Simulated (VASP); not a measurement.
# Al3Pd (P1) in VASP: a series of runs

The runs below take Al3Pd through single point, with PBE.

Everything below comes from runs of VASP 6.6.1. Logs are shortened: lines on timing, memory, paths and dates and some standing lists are left out, and cuts for length are marked.

## 1. The cell of the first run

The typed cell holds 4 atoms: a = 4.026 Å, b = 3.922 Å, c = 3.985 Å, α = 89.31°, β = 90.64°, γ = 90.63°.

## 2. Single point, PBE

Contents of INCAR:

```
PREC     = Accurate       # precision mode
ENCUT    = 500            # plane-wave cutoff, eV
EDIFF    = 1E-6           # SCF threshold, eV
ISMEAR   = 0              # smearing method
SIGMA    = 0.1            # smearing width, eV
LREAL    = False          # projectors in reciprocal space
LASPH    = True           # aspherical terms in the spheres
NELM     = 120            # most SCF steps
ALGO     = Normal         # electronic algorithm
ISIF     = 2              # what is computed and relaxed
LWAVE    = False          # write WAVECAR
LCHARG   = False          # write CHGCAR
GGA      = PE             # functional
NBANDS   = 18             # bands
GGA_COMPAT= False
```

Contents of KPOINTS:

```
regular mesh
0
Gamma
  1 1 1
```

Contents of POSCAR:

```
Al3Pd
1.0
    4.0261111134     -0.0217623859     -0.0221883929
   -0.0217623859      3.9215980308      0.0236666339
   -0.0221883929      0.0236666339      3.9853406024
Al Pd
3 1
Direct
   -0.0134905822      0.5110067534      0.5066749913
    0.5104671937      0.0047700051      0.4980923938
    0.4691234100      0.5057713553      0.0056699637
    0.0094450547     -0.0011650214      0.0071644243
```

Potentials or basis: VASP PAW PBE potentials, release 64 (Al, Pd).

On the command line:

```console
$ cat potpaw_PBE.64/Al/POTCAR potpaw_PBE.64/Pd/POTCAR > POTCAR
$ mpirun -np 1 vasp_gam > vasp.out
```

OUTCAR:

```text
PREC = Accurate
   ENCUT = 500
   EDIFF = 1E-6
   ISMEAR = 0
   LREAL = False
   LASPH = True
   NELM = 120
   ISIF = 2
   GGA = PE

 ion  position               nearest neighbor table
   1  0.987  0.511  0.507-   2 2.74   2 2.74   4 2.75   3 2.76   4 2.78   3 2.80   4 2.82   4 2.85
                             2 2.85   3 2.87   3 2.90   2 2.91
   2  0.510  0.005  0.498-   1 2.74   1 2.74   3 2.77   3 2.79   4 2.79   3 2.80   4 2.82   4 2.84
                             3 2.84   1 2.85   4 2.88   1 2.91
   3  0.469  0.506  0.006-   4 2.69   4 2.70   1 2.76   2 2.77   2 2.79   1 2.80   2 2.80   2 2.84
                             1 2.87   4 2.89   1 2.90   4 2.96
   4  0.009  0.999  0.007-   3 2.69   3 2.70   1 2.75   1 2.78   2 2.79   1 2.82   2 2.82   2 2.84
                             1 2.85   2 2.88   3 2.89   3 2.96

  LATTYP: Found a triclinic cell.
 ALAT       =     3.9217298257
 B/A-ratio  =     1.4252871503
 C/A-ratio  =     1.0162537491
 COS(alpha) =     0.0004191384
 COS(beta)  =     0.0120034633
 COS(gamma) =     0.6936987992

  Lattice vectors:

 A1 = (   0.0217623859,  -3.9215980308,  -0.0236666339)
 A2 = (  -4.0043487275,  -3.8998356449,  -0.0014782410)
 A3 = (   0.0221883929,  -0.0236666339,  -3.9853406024)

Analysis of symmetry for initial positions (statically):
=====================================================================
 Subroutine PRICEL returns:
 Original cell was already a primitive cell.

 Routine SETGRP: Setting up the symmetry group for a
 triclinic supercell.

 Subroutine GETGRP returns: Found  1 space group operations
 (whereof  1 operations were pure point group operations)
 out of a pool of  2 trial point group operations.

The static configuration has the point symmetry C_1 .

Analysis of symmetry for dynamics (positions and initial velocities):
=====================================================================
 Subroutine PRICEL returns:
 Original cell was already a primitive cell.

 Routine SETGRP: Setting up the symmetry group for a
 triclinic supercell.

 Subroutine GETGRP returns: Found  1 space group operations
 (whereof  1 operations were pure point group operations)
 out of a pool of  2 trial point group operations.

The dynamic configuration has the point symmetry C_1 .

 Subroutine INISYM returns: Found  1 space group operations
 (whereof  1 operations are pure point group operations),
 and found     1 'primitive' translations

----------------------------------------------------------------------------------------

                                     Primitive cell

  volume of cell :      62.9177

  direct lattice vectors                    reciprocal lattice vectors
     4.026111113 -0.021762386 -0.022188393     0.248393622  0.001370130  0.001374796
    -0.021762386  3.921598031  0.023666634     0.001370130  0.255014785 -0.001506757
    -0.022188393  0.023666634  3.985340602     0.001374796 -0.001506757  0.250936184

  length of vectors
     4.026231069  3.921729826  3.985472638     0.248401205  0.255022917  0.250944474

  position of ions in fractional coordinates (direct lattice)
     0.986509418  0.511006753  0.506674991
     0.510467194  0.004770005  0.498092394
     0.469123410  0.505771355  0.005669964
     0.009445055  0.998834979  0.007164424

  ion indices of the primitive-cell ions
   primitive index   ion index
                 1           1
                 2           2
                 3           3
                 4           4

----------------------------------------------------------------------------------------

 KPOINTS: regular mesh

Automatic generation of k-mesh.
 Grid dimensions read from file:
 generate k-points for:    1    1    1

 Generating k-lattice:

  Cartesian coordinates                     Fractional coordinates (reciprocal lattice)
     0.248393622  0.001370130  0.001374796     1.000000000 -0.000000000 -0.000000000
     0.001370130  0.255014785 -0.001506757    -0.000000000  1.000000000 -0.000000000
     0.001374796 -0.001506757  0.250936184     0.000000000  0.000000000  1.000000000

  Length of vectors
     0.248401205  0.255022917  0.250944474

  Shift w.r.t. Gamma in fractional coordinates (k-lattice)
     0.000000000  0.000000000  0.000000000

 Subroutine IBZKPT returns following result:
 ===========================================

 Found      1 irreducible k-points:

 Following reciprocal coordinates:
            Coordinates               Weight
  0.000000  0.000000  0.000000      1.000000
   k-points           NKPTS =      1   k-points in BZ     NKDIM =      1   number of bands    NBANDS=     18
   number of dos      NEDOS =    301   number of ions     NIONS =      4
   total plane-waves  NPLWV =  27000
   dimension x,y,z NGX =    30 NGY =   30 NGZ =   30
   dimension x,y,z NGXF=    60 NGYF=   60 NGZF=   60
   ions per type =               3   1
   NGX,Y,Z   is equivalent  to a cutoff of  12.39, 12.72, 12.51 a.u.
   NGXF,Y,Z  is equivalent  to a cutoff of  24.77, 25.43, 25.03 a.u.
 SYSTEM =  unknown system
   PREC   = accura    normal or accurate (medium, high low for compatibility)
   ISTART =      0    job   : 0-new  1-cont  2-samecut
   ICHARG =      2    charge: 1-file 2-atom 10-const
   ISPIN  =      1    spin polarized calculation?
   LNONCOLLINEAR =      F non collinear calculations
   LSORBIT =      F    spin-orbit coupling
   LASPH  =      T    aspherical Exc in radial PAW
   ENCUT  =  500.0 eV  36.75 Ry    6.06 a.u.   7.34  7.15  7.27*2*pi/ulx,y,z
   NELM   =    120;   NELMIN=  2; NELMDL= -5     # of ELM steps
   EDIFF  = 0.1E-05   stopping-criterion for ELM
   LREAL  =      F    real-space projection
   EDIFFG = 0.1E-04   stopping-criterion for IOM
   NSW    =      0    number of steps for IOM
   IBRION =     -1    ionic relax: 0-MD 1-quasi-New 2-CG
   NFREE  =      0    steps in history (QN), initial steepest desc. (CG)
   ISIF   =      2    stress and relaxation
   ISYM   =      2    0-nonsym 1-usesym 2-fastsym
   POTIM  = 0.5000    time-step for ionic-motion
   TEBEG  =    0.0;   TEEND  =   0.0 temperature during run
   PSTRESS=    0.0 pullay stress
   NELECT =      19.0000    total number of electrons
   NUPDOWN=      -1.0000    fix difference up-down
   EMIN   =  10.00;   EMAX   =-10.00  energy-range for DOS
   EFERMI =   0.00;   METHOD = LEGACY
   ISMEAR =     0;   SIGMA  =   0.10  broadening in eV -4-tet -1-fermi 0-gaus
   EFERMI_NEDOS =   21; number of points for ismear=-14 and -15
   IALGO  =     38    algorithm
   IMIX   =      4    mixing-type and parameters
     AMIX     =   0.40;   BMIX     =  1.00
     AMIX_MAG =   1.60;   BMIX_MAG =  1.00
  volume/ion in A,a.u.               =      15.73       106.15
  Fermi-wavevector in a.u.,A,eV,Ry     =   1.098336  2.075554 16.413277  1.206342
  Thomas-Fermi vector in A             =   2.234712
   LORBIT       =      0    0 simple, 1 ext, 2 COOP (PROOUT), +10 PAW based schemes
   GGA     = PE    functional components
   LHFCALC =     F    Hartree Fock is set to
   AEXX    =    0.0000 exact exchange contribution
   IVDW    =     0    specifies the selected vdW correction
   LEPSILON=     F    determine dielectric tensor
   LRPA    =     F    only Hartree local field effects (RPA)
 non-spin polarized calculation
 Gauss-broadening in eV      SIGMA  =   0.10
  energy-cutoff  :      500.00
  volume of cell :       62.92
 maximum number of plane-waves:       800
 NGX is ok and might be reduce to    30
   NGX = 15   NGY = 15   NGZ = 15

 number of electron      19.0000003 magnetization

 Free energy of the ion-electron system (eV)
  ---------------------------------------------------
  ext. energy  EPLUGINS =         0.00000000
  ---------------------------------------------------
  free energy    TOTEN  =       -13.44751743 eV

  energy without entropy =      -13.39109847  energy(sigma->0) =      -13.41930795

 E-fermi :   9.2338     XC(G=0): -10.9880

 val. band max:        9.2338453348   @ k =   0.0000   0.0000   0.0000
 cond. band min:      10.1329975651   @ k =   0.0000   0.0000   0.0000
 fundamental gap:      0.8991522303
 Fermi energy:         9.2338453348

 k-point     1 :       0.0000    0.0000    0.0000
  band No.  band energies     occupation
      1      -1.8302      2.00000
      2       3.3070      2.00000
      3       3.3871      2.00000
      4       4.5135      2.00000
      5       4.5228      2.00000
      6       4.5520      2.00000
[... 10 lines left out ...]
     17      16.5921      0.00000
     18      16.7751      0.00000

------------------------ aborting loop because EDIFF is reached ----------------------------------------

  FORCE on cell =-STRESS in cart. coord.  units (eV):
  Direction    XX          YY          ZZ          XY          YZ          ZX
  --------------------------------------------------------------------------------------
  -------------------------------------------------------------------------------------
  Total       -2.9506345     -5.7977502     -5.4903579      0.5160410     -0.6387470      0.5951766
  in kB      -75.1369360   -147.6377996   -139.8101565     13.1408142    -16.2654829     15.1559750
  external PRESSURE =    -120.8616307 kB  Pullay stress =       0.0000000 kB

 VOLUME and BASIS-vectors are now :
 -----------------------------------------------------------------------------
  energy-cutoff  :      500.00
  volume of cell :       62.92
      direct lattice vectors                 reciprocal lattice vectors
     4.026111113 -0.021762386 -0.022188393     0.248393622  0.001370130  0.001374796
    -0.021762386  3.921598031  0.023666634     0.001370130  0.255014785 -0.001506757
    -0.022188393  0.023666634  3.985340602     0.001374796 -0.001506757  0.250936184

 POSITION                                       TOTAL-FORCE (eV/Angst)
 -----------------------------------------------------------------------------------
      3.94943      1.99449      2.00948         0.053129     -0.209906      0.003483
      2.04404      0.01939      1.97385        -0.171368      0.037045      0.172750
      1.87761      1.97336      0.02416         0.565466     -0.073599     -0.045783
      0.01613      3.91699      0.05198        -0.447227      0.246460     -0.130449
 -----------------------------------------------------------------------------------
    total drift:                               -0.000244      0.000181      0.000004

  FREE ENERGIE OF THE ION-ELECTRON SYSTEM (eV)
  ---------------------------------------------------
  free  energy   TOTEN  =       -13.4475174330 eV

  energy  without entropy=      -13.3910984747  energy(sigma->0) =      -13.41930795
```

Wall time 3.3 s (1 thread of Intel Xeon 6975P-C (Granite Rapids), shared host); peak memory 0.15 GiB.

Results:

```yaml
Free_energy: -13.4475 eV
Pressure: -12.1 GPa
Largest_force: 0.572 eV/Å
```

Forces in eV/Å, atoms in the order of the input:
```
Al   0.053 -0.210  0.003
Al  -0.171  0.037  0.173
Al   0.565 -0.074 -0.046
Pd  -0.447  0.246 -0.130
```

Stress tensor (GPa, compression positive):
```
 -7.51   1.31   1.52
  1.31 -14.76  -1.63
  1.52  -1.63 -13.98
```

Levels at points of the mesh, in eV from the Fermi level:
```
           k point  band 7  band 8  band 9  band 10  band 11  band 12  band 13  band 14
(0.00, 0.00, 0.00)   -2.57   -2.43   -2.17     0.00     0.90     1.25     5.35     5.48
```

Caveat: the k points lie up to 1.60 Å⁻¹ apart.

(Part 1 of 2 ends here.)
